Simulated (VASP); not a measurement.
# Lu2SiO (Cmm2) in VASP: single point with PBE

Aim: the single point of Lu2SiO with PBE.

Everything below comes from runs of VASP 6.6.1. Logs are shortened: lines on timing, memory, paths and dates and some standing lists are left out, and cuts for length are marked.

**1. The cell of the first run**

The typed cell holds 4 atoms: a = 5.133 Å, b = 5.133 Å, c = 3.249 Å, α = 90.00°, β = 90.00°, γ = 97.69°.

The cell was generated, and may not be a known phase.

**2. Single point, PBE**

INCAR reads:

```
SYSTEM = Lu2SiO
ALGO = Normal
EDIFF = 1E-6
ENCUT = 600
GGA = PE
GGA_COMPAT = .FALSE.
ISIF = 2
ISMEAR = 0
LASPH = .TRUE.
LCHARG = .FALSE.
LREAL = .FALSE.
LWAVE = .FALSE.
NBANDS = 38
NELM = 120
PREC = Accurate
SIGMA = 0.15
```

KPOINTS reads:

```
k-points
0
G
  3 3 4
  0 0 0
```

POSCAR reads:

```
Lu2SiO
1.0
    3.3776422966     -3.8645140776      0.0000000000
    3.3776422966      3.8645140776      0.0000000000
    0.0000000000      0.0000000000      3.2487582363
Lu Si O
2 1 1
Direct
    0.3014405529      0.6985594471      0.6342110785
    0.6985594471      0.3014405529      0.6342110785
    0.0000000000      0.0000000000      1.1340286749
    0.5000000000      0.5000000000      0.1341804980
```

Potentials or basis: VASP PAW PBE potentials, release 64 (Lu, Si, O).

Run with:

```bash
$ cat potpaw_PBE.64/Lu/POTCAR potpaw_PBE.64/Si/POTCAR potpaw_PBE.64/O/POTCAR > POTCAR
$ mpirun -np 1 vasp_std > vasp.out
```

OUTCAR:

```text
SYSTEM = Lu2SiO
   EDIFF = 1E-6
   ENCUT = 600
   GGA = PE
   ISIF = 2
   ISMEAR = 0
   LASPH = .TRUE.
   LREAL = .FALSE.
   NELM = 120
   PREC = Accurate

 ion  position               nearest neighbor table
   1  0.301  0.699  0.634-   4 2.23   4 2.23   3 2.84   3 2.84   2 3.07   2 3.47   2 3.47
   2  0.699  0.301  0.634-   4 2.23   4 2.23   3 2.84   3 2.84   1 3.07   1 3.47   1 3.47
   3  0.000  0.000  0.134-   1 2.84   2 2.84   1 2.84   2 2.84
   4  0.500  0.500  0.134-   1 2.23   2 2.23   1 2.23   2 2.23

  LATTYP: Found a base centered orthorhombic cell.
 ALAT       =     6.7552845932
 B/A-ratio  =     1.1441454536
 C/A-ratio  =     0.4809210021

  Lattice vectors:

 A1 = (   3.3776422966,  -3.8645140776,   0.0000000000)
 A2 = (   3.3776422966,   3.8645140776,   0.0000000000)
 A3 = (   0.0000000000,   0.0000000000,   3.2487582363)

Analysis of symmetry for initial positions (statically):
=====================================================================
 Subroutine PRICEL returns:
 Original cell was already a primitive cell.

 Routine SETGRP: Setting up the symmetry group for a
 base centered orthorhombic supercell.

 Subroutine GETGRP returns: Found  4 space group operations
 (whereof  4 operations were pure point group operations)
 out of a pool of  8 trial point group operations.

The static configuration has the point symmetry C_2v.

Analysis of symmetry for dynamics (positions and initial velocities):
=====================================================================
 Subroutine PRICEL returns:
 Original cell was already a primitive cell.

 Routine SETGRP: Setting up the symmetry group for a
 base centered orthorhombic supercell.

 Subroutine GETGRP returns: Found  4 space group operations
 (whereof  4 operations were pure point group operations)
 out of a pool of  8 trial point group operations.

The dynamic configuration has the point symmetry C_2v.

 Subroutine INISYM returns: Found  4 space group operations
 (whereof  4 operations are pure point group operations),
 and found     1 'primitive' translations

----------------------------------------------------------------------------------------

                                     Primitive cell

  volume of cell :      84.8117

  direct lattice vectors                    reciprocal lattice vectors
     3.377642297 -3.864514078  0.000000000     0.148032253 -0.129382373  0.000000000
     3.377642297  3.864514078  0.000000000     0.148032253  0.129382373  0.000000000
     0.000000000  0.000000000  3.248758236     0.000000000  0.000000000  0.307809916

  length of vectors
     5.132537047  5.132537047  3.248758236     0.196604543  0.196604543  0.307809916

  position of ions in fractional coordinates (direct lattice)
     0.301440553  0.698559447  0.634211079
     0.698559447  0.301440553  0.634211079
     0.000000000  0.000000000  0.134028675
     0.500000000  0.500000000  0.134180498

  ion indices of the primitive-cell ions
   primitive index   ion index
                 1           1
                 2           2
                 3           3
                 4           4

----------------------------------------------------------------------------------------

 KPOINTS: k-points

Automatic generation of k-mesh.
 Grid dimensions read from file:
 generate k-points for:    3    3    4

 Generating k-lattice:

  Cartesian coordinates                     Fractional coordinates (reciprocal lattice)
     0.049344084 -0.043127458  0.000000000     0.333333333  0.000000000  0.000000000
     0.049344084  0.043127458  0.000000000     0.000000000  0.333333333  0.000000000
     0.000000000  0.000000000  0.076952479     0.000000000  0.000000000  0.250000000

  Length of vectors
     0.065534848  0.065534848  0.076952479

  Shift w.r.t. Gamma in fractional coordinates (k-lattice)
     0.000000000  0.000000000  0.000000000

 Subroutine IBZKPT returns following result:
 ===========================================

 Found     12 irreducible k-points:

 Following reciprocal coordinates:
            Coordinates               Weight
  0.000000  0.000000  0.000000      1.000000
  0.333333  0.000000  0.000000      4.000000
  0.333333  0.333333  0.000000      2.000000
 -0.333333  0.333333  0.000000      2.000000
  0.000000  0.000000  0.250000      2.000000
  0.333333  0.000000  0.250000      8.000000
  0.333333  0.333333  0.250000      4.000000
 -0.333333  0.333333  0.250000      4.000000
  0.000000  0.000000  0.500000      1.000000
  0.333333  0.000000  0.500000      4.000000
  0.333333  0.333333  0.500000      2.000000
 -0.333333  0.333333  0.500000      2.000000
   k-points           NKPTS =     12   k-points in BZ     NKDIM =     12   number of bands    NBANDS=     38
   number of dos      NEDOS =    301   number of ions     NIONS =      4
   total plane-waves  NPLWV =  49392
   dimension x,y,z NGX =    42 NGY =   42 NGZ =   28
   dimension x,y,z NGXF=    84 NGYF=   84 NGZF=   56
   ions per type =               2   1   1
   NGX,Y,Z   is equivalent  to a cutoff of  13.60, 13.60, 14.33 a.u.
   NGXF,Y,Z  is equivalent  to a cutoff of  27.21, 27.21, 28.66 a.u.
 SYSTEM =  Lu2SiO
   PREC   = accura    normal or accurate (medium, high low for compatibility)
   ISTART =      0    job   : 0-new  1-cont  2-samecut
   ICHARG =      2    charge: 1-file 2-atom 10-const
   ISPIN  =      1    spin polarized calculation?
   LNONCOLLINEAR =      F non collinear calculations
   LSORBIT =      F    spin-orbit coupling
   LASPH  =      T    aspherical Exc in radial PAW
   ENCUT  =  600.0 eV  44.10 Ry    6.64 a.u.  10.25 10.25  6.49*2*pi/ulx,y,z
   NELM   =    120;   NELMIN=  2; NELMDL= -5     # of ELM steps
   EDIFF  = 0.1E-05   stopping-criterion for ELM
   LREAL  =      F    real-space projection
   EDIFFG = 0.1E-04   stopping-criterion for IOM
   NSW    =      0    number of steps for IOM
   IBRION =     -1    ionic relax: 0-MD 1-quasi-New 2-CG
   NFREE  =      0    steps in history (QN), initial steepest desc. (CG)
   ISIF   =      2    stress and relaxation
   ISYM   =      2    0-nonsym 1-usesym 2-fastsym
   POTIM  = 0.5000    time-step for ionic-motion
   TEBEG  =    0.0;   TEEND  =   0.0 temperature during run
   PSTRESS=    0.0 pullay stress
   NELECT =      60.0000    total number of electrons
   NUPDOWN=      -1.0000    fix difference up-down
   EMIN   =  10.00;   EMAX   =-10.00  energy-range for DOS
   EFERMI =   0.00;   METHOD = LEGACY
   ISMEAR =     0;   SIGMA  =   0.15  broadening in eV -4-tet -1-fermi 0-gaus
   EFERMI_NEDOS =   21; number of points for ismear=-14 and -15
   IALGO  =     38    algorithm
   IMIX   =      4    mixing-type and parameters
     AMIX     =   0.40;   BMIX     =  1.00
     AMIX_MAG =   1.60;   BMIX_MAG =  1.00
  volume/ion in A,a.u.               =      21.20       143.08
  Fermi-wavevector in a.u.,A,eV,Ry     =   1.458724  2.756590 28.951525  2.127877
  Thomas-Fermi vector in A             =   2.575375
   LORBIT       =      0    0 simple, 1 ext, 2 COOP (PROOUT), +10 PAW based schemes
   GGA     = PE    functional components
   LHFCALC =     F    Hartree Fock is set to
   AEXX    =    0.0000 exact exchange contribution
   IVDW    =     0    specifies the selected vdW correction
   LEPSILON=     F    determine dielectric tensor
   LRPA    =     F    only Hartree local field effects (RPA)
 non-spin polarized calculation
 Gauss-broadening in eV      SIGMA  =   0.15
  energy-cutoff  :      600.00
  volume of cell :       84.81
 maximum number of plane-waves:      2856
 NGX is ok and might be reduce to    42
   NGX = 21   NGY = 21   NGZ = 13

 number of electron      59.9999982 magnetization

 Free energy of the ion-electron system (eV)
  ---------------------------------------------------
  ext. energy  EPLUGINS =         0.00000000
  ---------------------------------------------------
  free energy    TOTEN  =       -24.10861245 eV

  energy without entropy =      -24.06672054  energy(sigma->0) =      -24.08766649

 E-fermi :   3.3161     XC(G=0): -10.4257

 val. band max:        3.2884987634   @ k =   0.3333   0.0000   0.5000
 cond. band min:       3.3744928975   @ k =   0.3333   0.0000   0.5000
 fundamental gap:      0.0859941341
 Fermi energy:         3.3161494022

 k-point     1 :       0.0000    0.0000    0.0000
  band No.  band energies     occupation
      1     -53.0863      2.00000
      2     -53.0518      2.00000
      3     -24.1622      2.00000
      4     -23.9741      2.00000
      5     -23.7886      2.00000
      6     -23.5898      2.00000
[... 30 lines left out ...]
     37       7.8928      0.00000
     38       8.3355      0.00000

 k-point     2 :       0.3333    0.0000    0.0000
  band No.  band energies     occupation
      1     -53.0830      2.00000
      2     -53.0551      2.00000
      3     -24.1640      2.00000
      4     -23.9354      2.00000
      5     -23.8308      2.00000
      6     -23.5912      2.00000
[... 30 lines left out ...]
     37       8.2807      0.00000
     38       8.6254      0.00000

 k-point     3 :       0.3333    0.3333    0.0000
  band No.  band energies     occupation
      1     -53.0794      2.00000
      2     -53.0587      2.00000
      3     -24.1774      2.00000
      4     -23.9628      2.00000
      5     -23.8042      2.00000
      6     -23.5794      2.00000
[... 30 lines left out ...]
     37       7.3156      0.00000
     38       7.5270      0.00000

 k-point     4 :      -0.3333    0.3333    0.0000
  band No.  band energies     occupation
      1     -53.0801      2.00000
      2     -53.0580      2.00000
      3     -24.1684      2.00000
      4     -24.0128      2.00000
      5     -23.7519      2.00000
      6     -23.5902      2.00000
[... 30 lines left out ...]
     37       7.9497      0.00000
     38       9.0852      0.00000

 k-point     5 :       0.0000    0.0000    0.2500
  band No.  band energies     occupation
      1     -53.0743      2.00000
      2     -53.0403      2.00000
      3     -24.0945      2.00000
      4     -23.9471      2.00000
      5     -23.8441      2.00000
      6     -23.7650      2.00000
[... 30 lines left out ...]
     37       8.0280      0.00000
     38       8.7243      0.00000

 k-point     6 :       0.3333    0.0000    0.2500
  band No.  band energies     occupation
      1     -53.0709      2.00000
      2     -53.0436      2.00000
      3     -24.0958      2.00000
      4     -23.9087      2.00000
      5     -23.8386      2.00000
      6     -23.8020      2.00000
[... 30 lines left out ...]
     37       7.3024      0.00000
     38       8.4150      0.00000

 k-point     7 :       0.3333    0.3333    0.2500
  band No.  band energies     occupation
      1     -53.0674      2.00000
      2     -53.0471      2.00000
      3     -24.1053      2.00000
      4     -23.9359      2.00000
      5     -23.8257      2.00000
      6     -23.7812      2.00000
[... 30 lines left out ...]
     37       7.3222      0.00000
     38       7.5568      0.00000

 k-point     8 :      -0.3333    0.3333    0.2500
  band No.  band energies     occupation
      1     -53.0681      2.00000
      2     -53.0464      2.00000
      3     -24.0982      2.00000
      4     -23.9836      2.00000
      5     -23.8262      2.00000
      6     -23.7303      2.00000
[... 30 lines left out ...]
     37       7.7806      0.00000
     38       7.9949      0.00000

 k-point     9 :       0.0000    0.0000    0.5000
  band No.  band energies     occupation
      1     -53.0622      2.00000
      2     -53.0287      2.00000
      3     -24.2011      2.00000
      4     -23.9540      2.00000
      5     -23.9480      2.00000
      6     -23.9199      2.00000
[... 30 lines left out ...]
     37       7.6209      0.00000
     38       8.3823      0.00000

 k-point    10 :       0.3333    0.0000    0.5000
  band No.  band energies     occupation
      1     -53.0589      2.00000
      2     -53.0320      2.00000
      3     -24.1883      2.00000
      4     -23.9605      2.00000
      5     -23.9579      2.00000
      6     -23.8810      2.00000
[... 30 lines left out ...]
     37       8.2448      0.00000
     38       8.6229      0.00000

 k-point    11 :       0.3333    0.3333    0.5000
  band No.  band energies     occupation
      1     -53.0554      2.00000
      2     -53.0355      2.00000
      3     -24.1773      2.00000
      4     -23.9729      2.00000
      5     -23.9710      2.00000
      6     -23.8990      2.00000
[... 30 lines left out ...]
     37       7.9893      0.00000
     38       8.1783      0.00000

 k-point    12 :      -0.3333    0.3333    0.5000
  band No.  band energies     occupation
      1     -53.0561      2.00000
      2     -53.0348      2.00000
      3     -24.1770      2.00000
      4     -23.9714      2.00000
      5     -23.9589      2.00000
      6     -23.9540      2.00000
[... 30 lines left out ...]
     37       8.2230      0.00000
     38       8.2882      0.00000

------------------------ aborting loop because EDIFF is reached ----------------------------------------

  FORCE on cell =-STRESS in cart. coord.  units (eV):
  Direction    XX          YY          ZZ          XY          YZ          ZX
  --------------------------------------------------------------------------------------
  -------------------------------------------------------------------------------------
  Total       -0.1000361      0.2311777      0.1531807      0.0000000      0.0000000      0.0000000
  in kB       -1.8897815      4.3671740      2.8937342      0.0000000      0.0000000      0.0000000
  external PRESSURE =       1.7903755 kB  Pullay stress =       0.0000000 kB

 VOLUME and BASIS-vectors are now :
 -----------------------------------------------------------------------------
  energy-cutoff  :      600.00
  volume of cell :       84.81
      direct lattice vectors                 reciprocal lattice vectors
     3.377642297 -3.864514078  0.000000000     0.148032253 -0.129382373  0.000000000
     3.377642297  3.864514078  0.000000000     0.148032253  0.129382373  0.000000000
     0.000000000  0.000000000  3.248758236     0.000000000  0.000000000  0.307809916

 POSITION                                       TOTAL-FORCE (eV/Angst)
 -----------------------------------------------------------------------------------
      3.37764      1.53467      2.06040         0.000000      0.129862     -0.001172
      3.37764     -1.53467      2.06040         0.000000     -0.129862     -0.001172
      0.00000      0.00000      0.43543         0.000000      0.000000      0.001697
      3.37764      0.00000      0.43592        -0.000000      0.000000      0.000646
 -----------------------------------------------------------------------------------
    total drift:                               -0.000000     -0.000000      0.000053

  FREE ENERGIE OF THE ION-ELECTRON SYSTEM (eV)
  ---------------------------------------------------
  free  energy   TOTEN  =       -24.1086124480 eV

  energy  without entropy=      -24.0667205361  energy(sigma->0) =      -24.08766649
```

It took 52 s on 1 thread of Intel Xeon (Emerald Rapids), shared host; peak memory 0.24 GiB.

What came out:

```
Free energy            : -24.1086 eV
Pressure               : 0.2 GPa
Largest force          : 0.130 eV/Å
Band gap on the k mesh : zero (bands 30 and 31 overlap by 0.64 eV)
```

Forces in eV/Å, atoms in the order of the input:
```
Lu   0.000  0.130 -0.001
Lu   0.000 -0.130 -0.001
Si   0.000  0.000  0.002
O    0.000  0.000  0.001
```

Caveat: the k points lie up to 0.48 Å⁻¹ apart, too coarse for converged energies and pressures of a metal; spin-orbit coupling is left out, which moves the levels of the heavy elements.

The gap in the log of VASP goes by the Fermi energy; the results here count the filled bands.